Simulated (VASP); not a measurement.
# Ba (Cmmm) in VASP: a series of runs

Ba is run at these levels: r2SCAN; tasks: single point.

All numbers are computed with VASP 6.6.1; they aren't measurements. Logs are shortened: lines on timing, memory, paths and dates and some standing lists are left out, and cuts for length are marked.

### Step 1. The cell of the first run

It takes space group Cmmm (No. 65, orthorhombic). Conventional cell: a = 4.020 Å, b = 7.506 Å, c = 5.392 Å, α = 90.00°, β = 90.00°, γ = 90.00°. Within 5.4 Å of Ba (site symmetry mmm) lie 8 Ba at 4.02 to 5.39 Å.

### Step 2. Single point, r2SCAN

Input file POSCAR:

```
Ba
1.0
    2.0100991779     -3.7528705879      0.0000000000
    2.0100991779      3.7528705879      0.0000000000
    0.0000000000      0.0000000000      5.3917954418
Ba
1
Direct
    0.0000000000      0.0000000000      0.0000000000
```

Input file INCAR.step1:

```
PREC = Accurate
ENCUT = 520
ISMEAR = 0
SIGMA = 0.15
LREAL = F
LASPH = T
NELM = 100
NBANDS = 11
GGA = PE
ALGO = Normal
EDIFF = 1E-4
LWAVE = T
LCHARG = F
```

Input file INCAR.step2:

```
PREC = Accurate
ENCUT = 520
EDIFF = 1E-6
ISMEAR = 0
SIGMA = 0.15
LREAL = F
LASPH = T
NELM = 100
ALGO = Normal
ISIF = 2
LWAVE = F
LCHARG = F
METAGGA = R2SCAN
LMIXTAU = T
NBANDS = 11
ISTART = 1
```

Input file KPOINTS:

```
regular mesh
0
Gamma
  16 16 10
```

Potentials or basis: VASP PAW PBE potentials, release 64 (Ba_sv).

Started as:

```sh
> cat potpaw_PBE.64/Ba_sv/POTCAR > POTCAR
> cp INCAR.step1 INCAR
> mpirun -np 1 vasp_std > vasp.out
> cp INCAR.step2 INCAR
> mpirun -np 1 vasp_std > vasp.out
```

OUTCAR:

```text
PREC = Accurate
   ENCUT = 520
   EDIFF = 1E-6
   ISMEAR = 0
   LREAL = F
   LASPH = T
   NELM = 100
   ISIF = 2
   METAGGA = R2SCAN
   ISTART = 1

 ion  position               nearest neighbor table
   1  0.000  0.000  0.000-

  LATTYP: Found a base centered orthorhombic cell.
 ALAT       =     4.0201983558
 B/A-ratio  =     1.8670076726
 C/A-ratio  =     1.3411764706

  Lattice vectors:

 A1 = (   2.0100991779,  -3.7528705879,   0.0000000000)
 A2 = (   2.0100991779,   3.7528705879,   0.0000000000)
 A3 = (   0.0000000000,   0.0000000000,   5.3917954418)

Analysis of symmetry for initial positions (statically):
=====================================================================
 Subroutine PRICEL returns:
 Original cell was already a primitive cell.

 Routine SETGRP: Setting up the symmetry group for a
 base centered orthorhombic supercell.

 Subroutine GETGRP returns: Found  8 space group operations
 (whereof  8 operations were pure point group operations)
 out of a pool of  8 trial point group operations.

The static configuration has the point symmetry D_2h.

Analysis of symmetry for dynamics (positions and initial velocities):
=====================================================================
 Subroutine PRICEL returns:
 Original cell was already a primitive cell.

 Routine SETGRP: Setting up the symmetry group for a
 base centered orthorhombic supercell.

 Subroutine GETGRP returns: Found  8 space group operations
 (whereof  8 operations were pure point group operations)
 out of a pool of  8 trial point group operations.

The dynamic configuration has the point symmetry D_2h.

 Subroutine INISYM returns: Found  8 space group operations
 (whereof  8 operations are pure point group operations),
 and found     1 'primitive' translations

----------------------------------------------------------------------------------------

                                     Primitive cell

  volume of cell :      81.3476

  direct lattice vectors                    reciprocal lattice vectors
     2.010099178 -3.752870588  0.000000000     0.248743945 -0.133231346  0.000000000
     2.010099178  3.752870588  0.000000000     0.248743945  0.133231346  0.000000000
     0.000000000  0.000000000  5.391795442     0.000000000  0.000000000  0.185466977

  length of vectors
     4.257292139  4.257292139  5.391795442     0.282177501  0.282177501  0.185466977

  position of ions in fractional coordinates (direct lattice)
     0.000000000  0.000000000  0.000000000

  ion indices of the primitive-cell ions
   primitive index   ion index
                 1           1

----------------------------------------------------------------------------------------

 KPOINTS: regular mesh

Automatic generation of k-mesh.
 Grid dimensions read from file:
 generate k-points for:   16   16   10

 Generating k-lattice:

  Cartesian coordinates                     Fractional coordinates (reciprocal lattice)
     0.015546497 -0.008326959  0.000000000     0.062500000  0.000000000  0.000000000
     0.015546497  0.008326959  0.000000000     0.000000000  0.062500000  0.000000000
     0.000000000  0.000000000  0.018546698     0.000000000  0.000000000  0.100000000

  Length of vectors
     0.017636094  0.017636094  0.018546698

  Shift w.r.t. Gamma in fractional coordinates (k-lattice)
     0.000000000  0.000000000  0.000000000

 Subroutine IBZKPT returns following result:
 ===========================================

 Found    438 irreducible k-points:

 Following reciprocal coordinates:
            Coordinates               Weight
  0.000000  0.000000  0.000000      1.000000
  0.062500  0.000000  0.000000      4.000000
  0.125000  0.000000  0.000000      4.000000
  0.187500 -0.000000  0.000000      4.000000
  0.250000  0.000000  0.000000      4.000000
  0.312500  0.000000  0.000000      4.000000
[... 16 lines left out ...]
 -0.125000  0.062500  0.000000      4.000000
 -0.062500  0.062500  0.000000      2.000000
 [... further k-points ...]
   k-points           NKPTS =    438   k-points in BZ     NKDIM =    438   number of bands    NBANDS=     11
   number of dos      NEDOS =    301   number of ions     NIONS =      1
   total plane-waves  NPLWV =  40960
   dimension x,y,z NGX =    32 NGY =   32 NGZ =   40
   dimension x,y,z NGXF=    64 NGYF=   64 NGZF=   80
   ions per type =               1
   NGX,Y,Z   is equivalent  to a cutoff of  12.50, 12.50, 12.33 a.u.
   NGXF,Y,Z  is equivalent  to a cutoff of  24.99, 24.99, 24.67 a.u.
 SYSTEM =  unknown system
   PREC   = accura    normal or accurate (medium, high low for compatibility)
   ISTART =      1    job   : 0-new  1-cont  2-samecut
   ICHARG =      0    charge: 1-file 2-atom 10-const
   ISPIN  =      1    spin polarized calculation?
   LNONCOLLINEAR =      F non collinear calculations
   LSORBIT =      F    spin-orbit coupling
   LASPH  =      T    aspherical Exc in radial PAW
   ENCUT  =  520.0 eV  38.22 Ry    6.18 a.u.   7.92  7.92 10.03*2*pi/ulx,y,z
   NELM   =    100;   NELMIN=  2; NELMDL=  0     # of ELM steps
   EDIFF  = 0.1E-05   stopping-criterion for ELM
   LREAL  =      F    real-space projection
   EDIFFG = 0.1E-04   stopping-criterion for IOM
   NSW    =      0    number of steps for IOM
   IBRION =     -1    ionic relax: 0-MD 1-quasi-New 2-CG
   NFREE  =      0    steps in history (QN), initial steepest desc. (CG)
   ISIF   =      2    stress and relaxation
   ISYM   =      2    0-nonsym 1-usesym 2-fastsym
   POTIM  = 0.5000    time-step for ionic-motion
   TEBEG  =    0.0;   TEEND  =   0.0 temperature during run
   PSTRESS=    0.0 pullay stress
   NELECT =      10.0000    total number of electrons
   NUPDOWN=      -1.0000    fix difference up-down
   EMIN   =  10.00;   EMAX   =-10.00  energy-range for DOS
   EFERMI =   0.00;   METHOD = LEGACY
   ISMEAR =     0;   SIGMA  =   0.15  broadening in eV -4-tet -1-fermi 0-gaus
   EFERMI_NEDOS =   21; number of points for ismear=-14 and -15
   IALGO  =     38    algorithm
   IMIX   =      4    mixing-type and parameters
     AMIX     =   0.40;   BMIX     =  1.00
     AMIX_MAG =   1.60;   BMIX_MAG =  1.00
  volume/ion in A,a.u.               =      81.35       548.96
  Fermi-wavevector in a.u.,A,eV,Ry     =   0.814004  1.538245  9.015260  0.662603
  Thomas-Fermi vector in A             =   1.923832
   LORBIT       =      0    0 simple, 1 ext, 2 COOP (PROOUT), +10 PAW based schemes
   METAGGA = R2SCAN    functional components
   LHFCALC =     F    Hartree Fock is set to
   AEXX    =    0.0000 exact exchange contribution
   IVDW    =     0    specifies the selected vdW correction
   LEPSILON=     F    determine dielectric tensor
   LRPA    =     F    only Hartree local field effects (RPA)
 non-spin polarized calculation
 Gauss-broadening in eV      SIGMA  =   0.15
  energy-cutoff  :      520.00
  volume of cell :       81.35
 maximum number of plane-waves:      2212
   NGX = 15   NGY = 15   NGZ = 21

 number of electron      10.0000000 magnetization

 Free energy of the ion-electron system (eV)
  ---------------------------------------------------
  ext. energy  EPLUGINS =         0.00000000
  ---------------------------------------------------
  free energy    TOTEN  =       -25.92092803 eV

  energy without entropy =      -25.89505889  energy(sigma->0) =      -25.90799346

 E-fermi :   0.8293     XC(G=0):  -6.8919

 val. band max:        0.8292125133   @ k =   0.2500   0.0000   0.4000
 cond. band min:       0.8315472839   @ k =   0.5000   0.3125   0.2000
 fundamental gap:      0.0023347706
 Fermi energy:         0.8293438890

 k-point     1 :       0.0000    0.0000    0.0000
  band No.  band energies     occupation
      1     -29.4345      2.00000
      2     -14.2224      2.00000
      3     -13.8570      2.00000
      4     -13.8142      2.00000
      5      -1.7111      2.00000
      6       0.9686      0.18917
      7       2.4873      0.00000
      8       3.3760      0.00000
      9       4.7075      0.00000
     10       5.0352      0.00000
     11       5.2756      0.00000

 k-point     2 :       0.0625    0.0000    0.0000
  band No.  band energies     occupation
      1     -29.4315      2.00000
      2     -14.2183      2.00000
      3     -13.8682      2.00000
      4     -13.8402      2.00000
      5      -1.6295      2.00000
      6       1.0277      0.06147
      7       2.5261      0.00000
      8       3.2577      0.00000
      9       4.2624      0.00000
     10       5.0500      0.00000
     11       5.7069      0.00000

 k-point     3 :       0.1250    0.0000    0.0000
  band No.  band energies     occupation
      1     -29.4230      2.00000
      2     -14.2065      2.00000
      3     -13.9393      2.00000
      4     -13.8732      2.00000
      5      -1.3960      2.00000
      6       1.1963      0.00054
      7       2.4973      0.00000
      8       3.1601      0.00000
      9       3.6917      0.00000
     10       4.9595      0.00000
     11       6.3685      0.00000

 k-point     4 :       0.1875   -0.0000    0.0000
  band No.  band energies     occupation
      1     -29.4103      2.00000
      2     -14.1887      2.00000
      3     -14.0640      2.00000
      4     -13.9007      2.00000
      5      -1.0426      2.00000
      6       1.4214      0.00000
      7       2.2563      0.00000
      8       3.1744      0.00000
      9       3.4396      0.00000
     10       4.8267      0.00000
     11       7.0004      0.00000

 k-point     5 :       0.2500    0.0000    0.0000
  band No.  band energies     occupation
      1     -29.3952      2.00000
      2     -14.2076      2.00000
      3     -14.1676      2.00000
      4     -13.9313      2.00000
      5      -0.6224      2.00000
      6       1.4849      0.00000
      7       2.2424      0.00000
      8       2.7322      0.00000
      9       3.9532      0.00000
     10       4.6821      0.00000
     11       7.4954      0.00000
[... 211 lines left out ...]
 k-point    21 :      -0.2500    0.0625    0.0000
  band No.  band energies     occupation
      1     -29.4041      2.00000
      2     -14.1793      2.00000
      3     -14.1165      2.00000
      4     -13.9311      2.00000
      5      -0.8079      2.00000
      6       1.5299      0.00000
      7       2.0663      0.00000
      8       2.9484      0.00000
      9       3.8712      0.00000
     10       4.6619      0.00000
     11       7.3933      0.00000

 k-point    22 :      -0.1875    0.0625    0.0000
  band No.  band energies     occupation
      1     -29.4176      2.00000
      2     -14.1984      2.00000
      3     -13.9976      2.00000
      4     -13.8887      2.00000
      5      -1.1986      2.00000
      6       1.3335      0.00000
      7       2.1857      0.00000
      8       3.3781      0.00000
      9       3.5475      0.00000
     10       4.8721      0.00000
     11       6.7789      0.00000

 k-point    23 :      -0.1250    0.0625    0.0000
  band No.  band energies     occupation
      1     -29.4276      2.00000
      2     -14.2124      2.00000
      3     -13.9195      2.00000
      4     -13.8437      2.00000
      5      -1.4888      2.00000
      6       1.1247      0.00535
      7       2.3303      0.00000
      8       3.4548      0.00000
      9       3.8354      0.00000
     10       5.0839      0.00000
     11       6.1066      0.00000

 k-point    24 :      -0.0625    0.0625    0.0000
  band No.  band energies     occupation
      1     -29.4325      2.00000
      2     -14.2194      2.00000
      3     -13.8815      2.00000
      4     -13.8184      2.00000
      5      -1.6386      2.00000
      6       1.0180      0.07523
      7       2.4044      0.00000
      8       3.4445      0.00000
      9       4.2301      0.00000
     10       5.2527      0.00000
     11       5.5390      0.00000

 [... further k-points ...]

------------------------ aborting loop because EDIFF is reached ----------------------------------------

  FORCE on cell =-STRESS in cart. coord.  units (eV):
  Direction    XX          YY          ZZ          XY          YZ          ZX
  --------------------------------------------------------------------------------------
  -------------------------------------------------------------------------------------
  Total        1.0194605      0.3965887     -1.2472342      0.0000000      0.0000000      0.0000000
  in kB       20.0787419      7.8109959    -24.5648509      0.0000000      0.0000000      0.0000000
  external PRESSURE =       1.1082956 kB  Pullay stress =       0.0000000 kB

 VOLUME and BASIS-vectors are now :
 -----------------------------------------------------------------------------
  energy-cutoff  :      520.00
  volume of cell :       81.35
      direct lattice vectors                 reciprocal lattice vectors
     2.010099178 -3.752870588  0.000000000     0.248743945 -0.133231346  0.000000000
     2.010099178  3.752870588  0.000000000     0.248743945  0.133231346  0.000000000
     0.000000000  0.000000000  5.391795442     0.000000000  0.000000000  0.185466977

 POSITION                                       TOTAL-FORCE (eV/Angst)
 -----------------------------------------------------------------------------------
      0.00000      0.00000      0.00000         0.000000      0.000000      0.000000
 -----------------------------------------------------------------------------------
    total drift:                                0.000000     -0.000000     -0.000000

  FREE ENERGIE OF THE ION-ELECTRON SYSTEM (eV)
  ---------------------------------------------------
  free  energy   TOTEN  =       -25.9209280262 eV

  energy  without entropy=      -25.8950588918  energy(sigma->0) =      -25.90799346
```

Run time: 16 min. Hardware: 1 thread of Intel Xeon Platinum 8488C (Sapphire Rapids), shared host; peak memory 0.52 GiB.

What came out:

```yaml
Free_energy: -25.9209 eV
Pressure: 0.1 GPa
Band_gap_on_the_k_mesh: zero (bands 5 and 6 overlap by 0.86 eV)
```

Caveat: the PAW data sets were made with another functional, which shifts forces and pressure a little; spin-orbit coupling is left out, which moves the levels of the heavy elements.

### Step 3. Single point, r2SCAN

Input file POSCAR:

```
Ba
1.0
    1.8938657935     -3.5358619675      0.0000000000
    1.8938657935      3.5358619675      0.0000000000
    0.0000000000      0.0000000000      6.0739327496
Ba
1
Direct
    0.0000000000      0.0000000000      0.0000000000
```

Input file INCAR.step1:

```
SYSTEM = Ba
ALGO = Normal
EDIFF = 1E-4
ENCUT = 520
GGA = PE
ISMEAR = 0
LASPH = .TRUE.
LCHARG = .FALSE.
LREAL = .FALSE.
LWAVE = .TRUE.
NBANDS = 11
NELM = 80
PREC = Accurate
SIGMA = 0.15
```

Input file INCAR.step2:

```
SYSTEM = Ba
ALGO = Normal
EDIFF = 1E-7
ENCUT = 520
ISIF = 2
ISMEAR = 0
ISTART = 1
LASPH = .TRUE.
LCHARG = .TRUE.
LELF = .TRUE.
LMIXTAU = .TRUE.
LREAL = .FALSE.
LVHAR = .TRUE.
LWAVE = .FALSE.
METAGGA = R2SCAN
NBANDS = 11
NELM = 80
PREC = Accurate
SIGMA = 0.15
```

Input file KPOINTS:

```
k-points
0
G
  16 16 10
  0 0 0
```

Potentials or basis: VASP PAW PBE potentials, release 64 (Ba_sv).

Started as:

```sh
> cat potpaw_PBE.64/Ba_sv/POTCAR > POTCAR
> cp INCAR.step1 INCAR
> mpirun -np 1 vasp_std > vasp.out
> cp INCAR.step2 INCAR
> mpirun -np 1 vasp_std > vasp.out
```

It took 19 min on 1 thread of Intel Xeon Platinum 8488C (Sapphire Rapids), shared host; peak memory 0.51 GiB.

It converged, with:

```yaml
Free_energy: -25.6463 eV
Pressure: 1.3 GPa
Band_gap_on_the_k_mesh: zero (bands 5 and 6 overlap by 1.23 eV)
```

Stress tensor (GPa, compression positive):
```
 3.65  0.00  0.00
 0.00  2.41  0.00
 0.00  0.00 -2.23
```

Levels at points of the mesh, in eV from the Fermi level:
```
           k point  band 3  band 4  band 5  band 6  band 7  band 8
(0.00, 0.00, 0.00)  -14.39  -14.30   -2.40   -0.16    1.72    2.77
(0.50, 0.00, 0.00)  -14.82  -14.64   -0.91    0.51    1.94    2.16
(0.50, 0.50, 0.00)  -14.87  -14.48   -0.74    0.47    1.57    1.71
(0.00, 0.00, 0.50)  -14.39  -14.30   -1.86   -0.34    1.72    1.93
(0.50, 0.00, 0.50)  -14.83  -14.64   -0.83   -0.11    3.36    3.49
(0.50, 0.50, 0.50)  -14.88  -14.48   -0.64   -0.22    2.94    3.04
```

Caveat: the stress differs along the axes, from -2 to 4 GPa; the PAW data sets were made with another functional, which shifts forces and pressure a little; spin-orbit coupling is left out, which moves the levels of the heavy elements.
